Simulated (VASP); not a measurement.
# GaN: single point with r2SCAN

GaN:

```
Ga N
1.0
     3.18029    0.00000    0.00000
     1.59014    2.75421    0.00000
     1.59014    0.91807    2.59669
Ga N
1 1
Direct
  0.00000 0.00000 0.00000
  0.75000 0.75000 0.75000
```

```json
{
  "Program": "VASP 6.6.1",
  "Task": "single point",
  "Functional": "r2SCAN",
  "Potentials or basis": "VASP PAW PBE potentials, release 64 (Ga_d, N)",
  "Cutoff": "660 eV",
  "k mesh": "7 × 7 × 7",
  "Occupations": "gaussian, width 0.01 eV",
  "Spin": "no spin polarisation"
}
```

| Item | Value |
| --- | --- |
| Pressure | 1.2 GPa |
| Band gap on the k mesh | 2.16 eV |

Levels at points of the mesh, in eV from the valence-band top:
```
           k point  band 5  band 6  band 7  band 8  band 9  band 10  band 11  band 12  band 13  band 14
(0.00, 0.00, 0.00)  -13.48  -13.48    0.00    0.00    0.00     2.16    11.04    11.04    11.04    18.64
```

Run time: 61 s on 1 thread of Intel Xeon 8481C, on a shared host, peak memory 0.17 GiB.

Caveat: the PAW data sets were made with another functional, which shifts forces and pressure a little.
